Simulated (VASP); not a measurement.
A run of VASP 6.6.1 is set up as follows.

INCAR

```
SYSTEM = Li3Cl2
PREC     = Accurate       ! precision mode
ENCUT    = 600            ! plane-wave cutoff, eV
EDIFF    = 1E-6           ! SCF threshold, eV
ISMEAR   = 0              ! smearing method
SIGMA    = 0.1            ! smearing width, eV
LREAL    = .FALSE.        ! projectors in reciprocal space
LASPH    = .TRUE.         ! aspherical terms in the spheres
NELM     = 100            ! most SCF steps
ALGO     = Normal         ! electronic algorithm
ISIF     = 3              ! what is computed and relaxed
LWAVE    = .FALSE.        ! write WAVECAR
LCHARG   = .FALSE.        ! write CHGCAR
GGA      = PE             ! functional
IBRION   = 2              ! ionic algorithm
NSW      = 100            ! ionic steps
EDIFFG   = -0.01          ! ionic threshold
```

File KPOINTS:

```
regular mesh
0
G
  12 12 4
  0 0 0
```

Contents of POSCAR:

```
Li3Cl2
1.0
    3.5566463583      0.0000000000      0.0000000000
   -1.7783231791      3.0801460986      0.0000000000
    0.0000000000      0.0000000000      8.8407661929
Li Cl
3 2
Direct
    0.0000000000      0.0000000000      0.0000000000
    0.3333333333      0.6666666667      0.6610423684
    0.6666666667      0.3333333333      0.3389576316
    0.3333333333      0.6666666667      0.1708943496
    0.6666666667      0.3333333333      0.8291056504
```

Potentials or basis: VASP PAW PBE potentials, release 64 (Li_sv, Cl).

Command:

```bash
$ cat potpaw_PBE.64/Li_sv/POTCAR potpaw_PBE.64/Cl/POTCAR > POTCAR
$ mpirun -np 1 vasp_std > vasp.out
```

Task: Predict the band gap on the k mesh.

Result: Zero (an odd number of electrons rules out a gap without spin polarisation).

Task: Estimate the relaxed volume.

Result: 19.28 Å³/atom.

Task: What does it give for the relaxed cell?

Result: a = 3.551 Å, b = 3.551 Å, c = 8.826 Å, α = 90.00°, β = 90.00°, γ = 120.00°.

Task: Estimate the space group after relaxing (to 0.1 Å).

Result: P-3m1 (No. 164).

The path:
| step | energy change (eV) | largest force (eV/Å) | pressure (GPa) | volume (Å³) |
| --- | --- | --- | --- | --- |
| 1 | 0.0000 | 0.0008 | -0.11 | 96.85 |
| 2 | -0.0001 | 0.0034 | -0.08 | 96.67 |
| 3 | 0.0000 | 0.0103 | 0.08 | 96.12 |
| 4 | -0.0001 | 0.0070 | 0.02 | 96.39 |

Caveat: the cutoff is under 1.25 times the usual one of these potentials, so pressure, stress and relaxed cells hold a basis-set (Pulay) error.

Time and hardware: the PBE cell relaxation behind this (5 atoms in its input) needed 3.9 min of wall time on one MPI rank of Intel Xeon 8259CL. The host was shared, so the time is rough.
